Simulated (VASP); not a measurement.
Wanted: the native input for a VASP 6.6.1 run.

```
Task                   : single point
Functional             : PBE
Potentials or basis    : VASP PAW PBE potentials, release 64 (Zr_sv, Pd, N)
Cutoff                 : 600 eV
k mesh                 : 6 × 6 × 6
Occupations            : gaussian, width 0.1 eV
Spin                   : collinear spin
Starting moments       : [0.0, 0.0, 1.0, 0.0, 0.0, 0.0, 0.0] μB
Dipole correction      : no
Further INCAR settings : ALGO = Normal; EDIFF = 1e-06; NBANDS = 40
```

The structure of Zr2PdN4 lies in POSCAR:

```
Zr2PdN4
1.0
   -2.8218004163      2.8218004163      2.3055353819
    2.8218004163     -2.8218004163      2.3055353819
    2.8218004163      2.8218004163     -2.3055353819
Zr Pd N
2 1 4
Direct
    0.7500000000      0.2500000000      0.5000000000
    0.2500000000      0.7500000000      0.5000000000
    0.0000000000      0.0000000000      0.0000000000
    0.3030000000      0.3030000000      0.6060000000
    0.3030000000      0.6970000000      0.0000000000
    0.6970000000      0.6970000000      0.3940000000
    0.6970000000      0.3030000000      0.0000000000
```

The input as run:

INCAR

```
SYSTEM = Zr2PdN4
PREC     = Accurate       ! precision mode
ENCUT    = 600            ! plane-wave cutoff, eV
EDIFF    = 1E-6           ! SCF threshold, eV
ISMEAR   = 0              ! smearing method
SIGMA    = 0.1            ! smearing width, eV
LREAL    = .False.        ! projectors in reciprocal space
LASPH    = .True.         ! aspherical terms in the spheres
NELM     = 200            ! most SCF steps
ALGO     = Normal         ! electronic algorithm
ISIF     = 2              ! what is computed and relaxed
LWAVE    = .False.        ! write WAVECAR
LCHARG   = .True.         ! write CHGCAR
ISPIN    = 2              ! spin polarisation
MAGMOM   = 0 0 1 0 0 0 0  ! initial moments
LORBIT   = 11             ! projections on sites
LMAXMIX  = 4              ! l up to which the mixer works
GGA      = PE             ! functional
LELF     = .True.         ! ELF
LVHAR    = .True.       
NBANDS   = 40             ! bands
GGA_COMPAT= .False.
```

KPOINTS

```
regular mesh
0
Gamma
  6 6 6
  0 0 0
```

Potentials or basis: VASP PAW PBE potentials, release 64 (Zr_sv, Pd, N).

Launch:

```console
$ cat potpaw_PBE.64/Zr_sv/POTCAR potpaw_PBE.64/Pd/POTCAR potpaw_PBE.64/N/POTCAR > POTCAR
$ mpirun -np 1 vasp_std > vasp.out
```

Results of the run:

The pressure is 25.1 GPa, the largest force is 3.026 eV/Å and the band gap on the k mesh is zero (filled and empty bands overlap). The net moment is 0.00 μB per cell and the valence electrons inside the program's atomic spheres are Zr 10.23; Pd 9.27; N 3.54.

Caveat: the stress differs along the axes, from -2 to 79 GPa; forces of over 1 eV/Å act on the atoms, so gaps and moduli don't describe the material at rest.

It took 9.6 min on 1 thread of Intel Xeon 8259CL, on a shared host, peak memory 0.39 GiB.
